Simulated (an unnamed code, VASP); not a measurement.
## TiAl in VASP and in the unnamed code

```xyz
2
Lattice="3.2038 0.0000 0.0000 0.0000 3.2038 0.0000 0.0000 0.0000 3.1091" Properties=species:S:1:pos:R:3 pbc="T T T"
Ti    0.0000    0.0000    0.0000
Al    1.6019    1.6019    1.5546
```

Change from the starting cell: strain +0.015 along x and y, -0.015 along z, atoms carried along.

Alike in both runs: task single point; functional PBEsol; k mesh 20 × 20 × 20; occupations gaussian, width 0.15 eV; no spin polarisation.

|  | VASP | unnamed code |
| --- | --- | --- |
| version | VASP 6.6.1 | unnamed code |
| potentials or method | VASP PAW PBE potentials, release 64 (Ti_sv, Al) | scalar-relativistic, plane waves, PAW |
| plane-wave cutoff (eV) | 520 | 420 |
| valence electrons in the cell | 15 | 15 |

|  | VASP | unnamed code | unnamed code less VASP |
| --- | --- | --- | --- |
| gap on the k mesh at the Fermi level (eV) | none | none | - |
| pressure (GPa) | -1.6 | -1.6 | -0.06 |
| traceless stress, the component that is largest in VASP (GPa) | -0.75 | -0.75 | +0.001 |

VASP's potentials were made for PBE, not for PBEsol. A gap of «none» marks a metal or a gap that the smearing closes. With one functional, cell and mesh, what is left measures potentials, basis and numerics.

Cost of the runs:

- unnamed code: 3.3 s of wall time on 2 threads of an AMD EPYC 9R45 (Zen 5), started by `dft run input.yaml --threads 2 --pin off --max-ram 5120MiB --backend cpu --events-out ev --progress --plain --runs-dir out`.

Each run was timed once on a shared host, so it is rough. A time includes anything else that the run computed. The unnamed code was a development build. These times show the scale of the cost.
